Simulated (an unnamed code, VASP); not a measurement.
WS2 in VASP and in the unnamed code

```xyz
3
Lattice="3.1803 0.0000 0.0000 -1.5902 2.7542 0.0000 0.0000 0.0000 30.8326" Properties=species:S:1:pos:R:3 pbc="T T T"
W     0.0000    1.8362    9.0000
S     1.5902    0.9181   10.5596
S     1.5902    0.9181    7.4404
```

Alike in both runs: task single point; functional r2SCAN; k mesh 12 × 12 × 1; no spin polarisation.

```csv
,VASP,unnamed code
version,VASP 6.6.1,unnamed code
potentials or method,"VASP PAW PBE potentials, release 64 (W_sv, S)","plane waves, PAW"
plane-wave cutoff (eV),520,500
occupations,"gaussian, width 0.01 eV",fixed
valence electrons in the cell,26,26
```

```csv
,VASP,unnamed code,unnamed code less VASP
gap on the k mesh at the Fermi level (eV),1.92,1.90,-0.015
rms of the force components (eV/Å),0.008,0.002,-0.0060
```

VASP's potentials were made for PBE, not for r2SCAN. Atom by atom the forces differ by 0.010 eV/Å (rms over components).

Spin-orbit coupling is off throughout.

Time and hardware:

|  | VASP | unnamed code |
| --- | --- | --- |
| wall time | not given | 10 s |
| run on | 1 core | 2 threads |
| processor | AMD EPYC 7R13 | AMD EPYC 7R13 (Zen 3) |
| launch command | `mpirun -np 1 vasp_std > vasp.out` | `dft run input.yaml --threads 2 --pin off --max-ram 20275MiB --backend cpu --events-out ev --progress --plain --runs-dir out` |

Each run was timed once on a shared host, so it is rough. A run may also have computed things that aren't shown. The unnamed code was a development build.
